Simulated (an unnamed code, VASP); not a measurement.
**YCl in VASP and in the unnamed code**

```xyz
4
Lattice="1.8386 1.0615 9.1750 -1.8386 1.0615 9.1750 0.0000 -2.1231 9.1750" Properties=species:S:1:pos:R:3 pbc="T T T"
Y     0.0000    0.0000    5.9682
Y     0.0000    0.0000   21.5568
Cl    0.0000    0.0000   10.6880
Cl    0.0000    0.0000   16.8370
```

Change from the starting cell: equal xx and yy strain of -2 %.

Alike in both runs: task single point; functional PBEsol; k mesh 8 × 8 × 8; occupations fermi-dirac, width 0.02 eV; no spin polarisation.

|  | VASP | unnamed code |
| --- | --- | --- |
| version | VASP 6.6.1 | unnamed code |
| potentials or method | VASP PAW PBE potentials, release 64 (Y_sv, Cl), cutoff 520 eV | all-electron LAPW, scalar-relativistic |

|  | VASP | unnamed code | unnamed code less VASP |
| --- | --- | --- | --- |
| pressure (GPa) | 1.2 | 1.2 | +0.06 |
| traceless stress, the component that is largest in VASP (GPa) | 1.37 | 1.32 | -0.047 |
| rms of the force components (eV/Å) | 0.118 | 0.113 | -0.0044 |

VASP's potentials were made for PBE, not for PBEsol. Atom by atom the forces differ by 0.006 eV/Å (rms over components). The unnamed code ran all-electron here, and VASP with PAW potentials.

How long it took:

|  | VASP | unnamed code |
| --- | --- | --- |
| wall time | not given | 80 s |
| run on | 1 core | 1 thread |
| processor | Intel Xeon 8259CL | Arm Neoverse V2 |
| launch command | `mpirun -np 1 vasp_std > vasp.out` | `dft run input.yaml --threads 1 --pin off --max-ram 4096MiB --backend cpu --events-out ev --progress --plain --runs-dir out` |

Each time is that of a single run on a shared host, so it is rough. A time includes anything else that the run computed. The unnamed code was a development build. These times show the scale of the cost.
